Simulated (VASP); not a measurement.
CaSn4:

```xyz
5
Lattice="5.0306 0.0000 0.0000 0.0000 5.0306 0.0000 0.0000 0.0000 5.0306" Properties=species:S:1:pos:R:3 pbc="T T T"
Ca    0.0000    0.0000    0.0000
Sn    2.5153    2.5153    2.5153
Sn    0.0000    2.5153    2.5153
Sn    2.5153    0.0000    2.5153
Sn    2.5153    2.5153    0.0000
```

The cell was generated, and may not be a known phase.

- Program: VASP 6.6.1
- Task: relaxation of cell and atoms
- Functional: PBE
- Potentials or basis: VASP PAW PBE potentials, release 64 (Ca_sv, Sn_d)
- Cutoff: 600 eV
- k mesh: 4 × 4 × 4
- Occupations: gaussian, width 0.1 eV
- Spin: no spin polarisation

At the start: pressure 27.7 GPa; volume 25.46 Å³/atom.

Question: How do energy, volume and symmetry change on relaxing?

Answer: Over 4 steps the energy falls by 742.9 meV/atom and the volume is 37.85 Å³/atom (+48.6 %); space group Pm-3m (No. 221, to 0.1 Å) before and after.

The path:
```
step  energy change (eV)  largest force (eV/Å)  pressure (GPa)  volume (Å³)
   1              0.0000                0.0000           27.68       127.31
   2             -3.1812                0.0000           -3.81       226.76
   3             -3.7118                0.0000            0.42       186.06
   4             -3.7147                0.0000           -0.12       189.23
```

Final structure:
```xyz
5
Lattice="5.7411 0.0000 0.0000 0.0000 5.7411 0.0000 0.0000 0.0000 5.7411" Properties=species:S:1:pos:R:3 pbc="T T T"
Ca    0.0000    0.0000    0.0000
Sn    2.8706    2.8706    2.8706
Sn    0.0000    2.8706    2.8706
Sn    2.8706    0.0000    2.8706
Sn    2.8706    2.8706    0.0000
```

Caveat: the volume moved by over 15 % at a fixed basis, so the end points are rough.

Time and hardware: the PBE cell relaxation behind this (5 atoms in its input) took 3.8 min of wall time on one MPI rank of Intel Xeon 8481C. Launch command: `mpirun -np 1 vasp_std > vasp.out`. The host was shared, so the time is rough.
